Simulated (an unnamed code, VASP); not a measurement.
One calculation of LuH3O3, two programs

File POSCAR:

```
LuH3O3
1.0
    6.2256260000      0.0000000000      0.0000000000
   -3.1128130000      5.3915500000      0.0000000000
    0.0000000000      0.0000000000      3.4634080000
Lu H O
2 6 6
Direct
    0.6666666667      0.3333333333      0.7500000000
    0.3333333333      0.6666666667      0.2500000000
    0.8611750000      0.7229140000      0.2500000000
    0.2770860000      0.1382610000      0.2500000000
    0.1382610000      0.8611750000      0.7500000000
    0.8617390000      0.1388250000      0.2500000000
    0.7229140000      0.8617390000      0.7500000000
    0.1388250000      0.2770860000      0.7500000000
    0.9150920000      0.6010450000      0.2500000000
    0.3989550000      0.3140470000      0.2500000000
    0.3140470000      0.9150920000      0.7500000000
    0.6859530000      0.0849080000      0.2500000000
    0.6010450000      0.6859530000      0.7500000000
    0.0849080000      0.3989550000      0.7500000000
```

Contents of INCAR.step1:

```
SYSTEM = LuH3O3
PREC = Accurate
ENCUT = 520
ISMEAR = 0
SIGMA = 0.01
LREAL = .False.
LASPH = .True.
NELM = 60
NBANDS = 59
GGA = PE
ALGO = Normal
EDIFF = 1E-4
LWAVE = .True.
LCHARG = .False.
```

File INCAR.step2:

```
SYSTEM = LuH3O3
PREC = Accurate
ENCUT = 520
EDIFF = 1E-6
ISMEAR = 0
SIGMA = 0.01
LREAL = .False.
LASPH = .True.
NELM = 60
ALGO = Normal
ISIF = 2
LWAVE = .False.
LCHARG = .True.
METAGGA = R2SCAN
LMIXTAU = .True.
LELF = .True.
LVHAR = .True.
NBANDS = 59
ISTART = 1
```

File KPOINTS:

```
regular mesh
0
Gamma
  3 3 5
  0 0 0
```

Input for the unnamed code:

```yaml
crystal:
  lattice:
    - [6.225626, 0.0, 0.0]
    - [-3.112813, 5.39155, 0.0]
    - [0.0, 0.0, 3.463408]
  atoms:
    - { symbol: Lu, position: [0.6666666666667, 0.3333333333333, 0.75] }
    - { symbol: Lu, position: [0.3333333333333, 0.6666666666667, 0.25] }
    - { symbol: H, position: [0.861175, 0.722914, 0.25] }
    - { symbol: H, position: [0.277086, 0.138261, 0.25] }
    - { symbol: H, position: [0.138261, 0.861175, 0.75] }
    - { symbol: H, position: [0.861739, 0.138825, 0.25] }
    - { symbol: H, position: [0.722914, 0.861739, 0.75] }
    - { symbol: H, position: [0.138825, 0.277086, 0.75] }
    - { symbol: O, position: [0.915092, 0.601045, 0.25] }
    - { symbol: O, position: [0.398955, 0.314047, 0.25] }
    - { symbol: O, position: [0.314047, 0.915092, 0.75] }
    - { symbol: O, position: [0.685953, 0.084908, 0.25] }
    - { symbol: O, position: [0.601045, 0.685953, 0.75] }
    - { symbol: O, position: [0.084908, 0.398955, 0.75] }
kpoints:
  mp_grid: { grid: [3, 3, 5] }
hamiltonian:
  xc: r2scan
scf:
  occupations: { method: fixed }
output:
  write_density: true
  volumetric_format: npy
  elf: true
  eigenvalues: true
```

Alike in both runs: task single point; functional r2SCAN; k mesh 3 × 3 × 5; no spin polarisation.

|  | VASP | unnamed code |
| --- | --- | --- |
| version | VASP 6.6.1 | unnamed code |
| potentials or method | VASP PAW PBE potentials, release 64 (Lu, H, O) | plane waves, PAW |
| plane-wave cutoff (eV) | 520 | 500 |
| occupations | gaussian, width 0.01 eV | fixed |
| valence electrons in the cell | 92 | 92 |

VASP gave:

```
gap on the k mesh at the Fermi level (eV) : 4.14
```

Problem. Estimate the unnamed code's values.

Solution. gap on the k mesh at the Fermi level (eV): 4.20.

VASP's potentials were made for PBE, not for r2SCAN.

Neither program's run includes spin-orbit coupling.

Time and hardware:

- unnamed code: 11 s of wall time on 1 thread of an Arm Neoverse V1, started by `dft run input.yaml --threads 1 --pin off --max-ram 3072MiB --backend cpu --events-out ev --progress --plain --runs-dir out`.

Each run was timed once on a host shared with other jobs, which can slow it. A run may also have computed things that aren't shown. The unnamed code was a development build.
